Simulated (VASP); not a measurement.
# SnW3 in VASP: a series of runs, part 2 of 2

VASP 6.6.1.

## 4. Single point, PBEsol (16.96 Å³/atom)

This run uses another cell than the first one, of 16.96 Å³/atom.

INCAR reads:

```
SYSTEM = SnW3
ALGO = Normal
EDIFF = 1E-7
ENCUT = 520
GGA = PS
ISIF = 2
ISMEAR = 0
LASPH = .TRUE.
LCHARG = .FALSE.
LREAL = .FALSE.
LWAVE = .FALSE.
NBANDS = 36
NELM = 100
PREC = Accurate
SIGMA = 0.05
```

KPOINTS reads:

```
k-points
0
G
  8 8 8
  0 0 0
```

POSCAR reads:

```
SnW3
1.0
    4.0781842515      0.0000000000      0.0000000000
    0.0000000000      4.0781842515      0.0000000000
    0.0000000000      0.0000000000      4.0781842515
W Sn
3 1
Direct
    0.0000000000      0.5000000000      0.5000000000
    0.5000000000      0.5000000000      0.0000000000
    0.5000000000      0.0000000000      0.5000000000
    0.0000000000      0.0000000000      0.0000000000
```

Launch:

```sh
cat potpaw_PBE.64/W_sv/POTCAR potpaw_PBE.64/Sn_d/POTCAR > POTCAR
mpirun -np 1 vasp_std > vasp.out
```

Wall time 1.9 min (1 thread of Intel Xeon Platinum 8175M at 2.50GHz (Skylake/Cascade Lake), shared host); peak memory 0.21 GiB.

It converged, with:

```yaml
Free_energy: -43.3726 eV
Pressure: -4.5 GPa
Band_gap_on_the_k_mesh: zero (bands 28 and 29 overlap by 1.38 eV)
```

Levels at points of the mesh, in eV from the Fermi level:
```
           k point  band 24  band 25  band 26  band 27  band 28  band 29  band 30  band 31  band 32  band 33
(0.00, 0.00, 0.00)    -4.10    -1.29    -1.29    -1.29     0.27     0.27     0.27     2.52     2.52     3.91
(0.50, 0.00, 0.00)    -2.58    -1.49    -1.49    -1.38    -0.91    -0.19     0.26     0.32     0.32     2.25
(0.50, 0.50, 0.00)    -2.96    -2.81    -1.34    -1.34    -0.61    -0.08    -0.07    -0.07     0.84     1.19
(0.50, 0.50, 0.50)    -3.45    -1.62    -1.62    -1.62    -0.11     0.05     0.05     0.05     1.09     1.09
```

Caveat: the cell stands under tension; the PAW data sets were made with another functional, which shifts forces and pressure a little; spin-orbit coupling is left out, which moves the levels of the heavy elements.

## 5. Single point, PBEsol (17.29 Å³/atom)

This run uses another cell than the first one, of 17.29 Å³/atom.

INCAR reads:

```
SYSTEM = SnW3
PREC = Accurate
ENCUT = 520
EDIFF = 1E-7
ISMEAR = 0
SIGMA = 0.05
LREAL = .False.
LASPH = .True.
NELM = 60
ALGO = Fast
ISIF = 2
LWAVE = .False.
LCHARG = .True.
GGA = PS
LELF = .True.
LVHAR = .True.
NBANDS = 36
```

KPOINTS reads:

```
regular mesh
0
Gamma
  8 8 8
  0 0 0
```

POSCAR reads:

```
SnW3
1.0
    4.1046667095      0.0000000000      0.0000000000
    0.0000000000      4.1046667095      0.0000000000
    0.0000000000      0.0000000000      4.1046667095
W Sn
3 1
Direct
    0.0000000000      0.5000000000      0.5000000000
    0.5000000000      0.5000000000      0.0000000000
    0.5000000000      0.0000000000      0.5000000000
    0.0000000000      0.0000000000      0.0000000000
```

Launch:

```sh
cat potpaw_PBE.64/W_sv/POTCAR potpaw_PBE.64/Sn_d/POTCAR > POTCAR
mpirun -np 1 vasp_std > vasp.out
```

It took 2.4 min on 1 thread of Intel Xeon Platinum 8175M at 2.50GHz (Skylake/Cascade Lake), shared host; peak memory 0.22 GiB.

Results (log left out):

```
Free energy            : -43.3181 eV
Pressure               : -8.8 GPa
Band gap on the k mesh : zero (bands 28 and 29 overlap by 1.33 eV)
```

Levels at points of the mesh, in eV from the Fermi level:
| k point | band 25 | band 26 | band 27 | band 28 | band 29 | band 30 | band 31 | band 32 |
| --- | --- | --- | --- | --- | --- | --- | --- | --- |
| (0.00, 0.00, 0.00) | -1.28 | -1.28 | -1.28 | 0.26 | 0.26 | 0.26 | 2.45 | 2.45 |
| (0.50, 0.00, 0.00) | -1.47 | -1.47 | -1.33 | -0.89 | -0.19 | 0.25 | 0.32 | 0.32 |
| (0.50, 0.50, 0.00) | -2.75 | -1.31 | -1.31 | -0.60 | -0.07 | -0.06 | -0.06 | 0.82 |
| (0.50, 0.50, 0.50) | -1.57 | -1.57 | -1.57 | -0.15 | 0.05 | 0.05 | 0.05 | 1.07 |

Caveat: the cell stands under tension; the PAW data sets were made with another functional, which shifts forces and pressure a little; spin-orbit coupling is left out, which moves the levels of the heavy elements.

## 6. Single point, PBEsol

This run uses another cell than the first one, of 16.62 Å³/atom.

INCAR reads:

```
PREC = Accurate ; ENCUT = 520
EDIFF = 1E-7 ; ISMEAR = 0
SIGMA = 0.05 ; LREAL = F
LASPH = T ; NELM = 60
ALGO = Fast ; ISIF = 2
LWAVE = F ; LCHARG = F
GGA = PS ; NBANDS = 36
```

KPOINTS reads:

```
Automatic mesh
0
Gamma
  8 8 8
```

POSCAR reads:

```
SnW3
1.0
    4.0513533152      0.0000000000      0.0000000000
    0.0000000000      4.0513533152      0.0405135332
    0.0000000000      0.0405135332      4.0513533152
W Sn
3 1
Direct
    0.0000000000      0.5000000000      0.5000000000
    0.5000000000      0.5000000000      0.0000000000
    0.5000000000      0.0000000000      0.5000000000
    0.0000000000      0.0000000000      0.0000000000
```

Potentials or basis: VASP PAW PBE potentials, release 64 (W_sv, Sn_d).

Launch:

```sh
cat potpaw_PBE.64/W_sv/POTCAR potpaw_PBE.64/Sn_d/POTCAR > POTCAR
mpirun -np 1 vasp_std > vasp.out
```

It took 9 min on 1 thread of Intel Xeon Platinum 8175M at 2.50GHz (Skylake/Cascade Lake), shared host; peak memory 0.32 GiB.

Results (log left out):

* Free energy: -43.3827 eV
* Pressure: 0.5 GPa
* Band gap on the k mesh: zero (bands 28 and 29 overlap by 1.34 eV)

Stress tensor (GPa, compression positive):
```
 0.37  0.00  0.00
 0.00  0.56 -1.60
 0.00 -1.60  0.56
```

Levels at points of the mesh, in eV from the Fermi level:
```tsv
k point	band 26	band 27	band 28	band 29	band 30	band 31
(0.00, 0.00, 0.00)	-1.28	-1.26	0.13	0.27	0.43	2.60
(0.50, 0.00, 0.00)	-1.48	-1.41	-0.94	-0.19	0.18	0.27
(0.00, 0.50, 0.00)	-1.50	-1.41	-0.93	-0.18	0.26	0.34
(0.50, 0.50, 0.00)	-1.36	-1.36	-0.61	-0.08	-0.07	-0.07
(0.00, 0.50, 0.50)	-1.36	-1.36	-0.61	-0.25	-0.09	0.12
(0.50, 0.50, 0.50)	-1.66	-1.55	-0.09	-0.06	0.05	0.20
```

Caveat: the PAW data sets were made with another functional, which shifts forces and pressure a little; spin-orbit coupling is left out, which moves the levels of the heavy elements.

## 7. Single point, PBEsol (atom 2 (W) moved 0.08 Å along y)

INCAR reads:

```
ALGO     = Fast           # electronic algorithm
EDIFF    = 1E-6           # SCF threshold, eV
ENCUT    = 520            # plane-wave cutoff, eV
GGA      = PS             # functional
ISIF     = 2              # what is computed and relaxed
ISMEAR   = 0              # smearing method
LASPH    = True           # aspherical terms in the spheres
LCHARG   = False          # write CHGCAR
LREAL    = False          # projectors in reciprocal space
LWAVE    = False          # write WAVECAR
NBANDS   = 36             # bands
NELM     = 80             # most SCF steps
PREC     = Accurate       # precision mode
SIGMA    = 0.05           # smearing width, eV
```

KPOINTS reads:

```
k-points
0
Gamma
  8 8 8
```

POSCAR reads:

```
SnW3
1.0
    4.0513533152      0.0000000000      0.0000000000
    0.0000000000      4.0513533152      0.0000000000
    0.0000000000      0.0000000000      4.0513533152
W Sn
3 1
Direct
    0.0000000000      0.5000000000      0.5000000000
    0.5000000000      0.5197464881      0.0000000000
    0.5000000000      0.0000000000      0.5000000000
    0.0000000000      0.0000000000      0.0000000000
```

Launch:

```sh
cat potpaw_PBE.64/W_sv/POTCAR potpaw_PBE.64/Sn_d/POTCAR > POTCAR
mpirun -np 1 vasp_std > vasp.out
```

Wall time 9.6 min (1 thread of Intel Xeon Platinum 8175M at 2.50GHz (Skylake/Cascade Lake), shared host); peak memory 0.35 GiB.

Results (log left out):

| Quantity | Value |
| --- | --- |
| Free energy | -43.3632 eV |
| Pressure | 0.7 GPa |
| Largest force | 0.654 eV/Å |
| Band gap on the k mesh | zero (bands 28 and 29 overlap by 1.41 eV) |

Forces in eV/Å, atoms in the order of the input:
```
W    0.000  0.050  0.000
W    0.000 -0.654  0.000
W    0.000  0.020  0.000
Sn   0.000  0.584  0.000
```

Stress tensor (GPa, compression positive):
```
0.84 0.00 0.00
0.00 0.63 0.00
0.00 0.00 0.65
```

Levels at points of the mesh, in eV from the Fermi level:
```csv
k point,band 24,band 25,band 26,band 27,band 28,band 29,band 30,band 31,band 32,band 33
"(0.00, 0.00, 0.00)",-4.18,-1.30,-1.28,-1.27,0.28,0.30,0.30,2.58,2.62,4.05
"(0.50, 0.00, 0.00)",-2.62,-1.55,-1.49,-1.36,-0.94,-0.19,0.29,0.34,0.39,2.38
"(0.00, 0.50, 0.00)",-2.64,-1.50,-1.50,-1.40,-0.92,-0.24,0.33,0.34,0.36,2.27
"(0.00, 0.00, 0.50)",-2.59,-1.60,-1.47,-1.31,-0.98,-0.25,0.32,0.43,0.43,2.38
"(0.50, 0.50, 0.00)",-3.03,-2.85,-1.37,-1.33,-0.65,-0.08,-0.08,0.04,0.90,1.23
"(0.00, 0.50, 0.50)",-3.00,-2.87,-1.35,-1.34,-0.60,-0.10,-0.07,-0.06,0.92,1.25
"(0.50, 0.00, 0.50)",-3.02,-2.85,-1.36,-1.35,-0.62,-0.09,-0.06,-0.04,0.79,1.29
"(0.50, 0.50, 0.50)",-3.46,-1.67,-1.64,-1.64,-0.05,0.06,0.06,0.06,1.12,1.15
```

Caveat: the cell differs from its parent crystal (atom 2 (W) moved 0.08 Å along y); the PAW data sets were made with another functional, which shifts forces and pressure a little; spin-orbit coupling is left out, which moves the levels of the heavy elements.

## 8. Overview

| cell | gap on the mesh (eV) | pressure (GPa) |
| --- | --- | --- |
| a = 3.997 Å, 4 atoms, atomic positions A | none | 11.7 |
| a = 4.006 Å, 4 atoms, atomic positions A | none | 9.7 |
| a = 4.078 Å, 4 atoms, atomic positions A | none | -4.5 |
| a = 4.105 Å, 4 atoms, atomic positions A | none | -8.8 |
| a = 4.051 Å, angles 88.9, 90.0, 90.0°, 4 atoms, atomic positions A | none | 0.5 |
| a = 4.051 Å, 4 atoms, atomic positions B | none | 0.7 |

Alike in all rows: task single point; level PBEsol; potentials or basis VASP PAW PBE potentials, release 64 (W_sv, Sn_d); no spin polarisation; k mesh 8 × 8 × 8; cutoff (eV) 520; smearing gaussian 0.05 eV.

Caveats: the PAW data sets were made with another functional, which shifts forces and pressure a little; spin-orbit coupling is left out, which moves the levels of the heavy elements; the cell stands under pressure (at least some runs); the cell stands under tension (at least some runs).

Absolute energies hang on the potentials; compare differences alone.
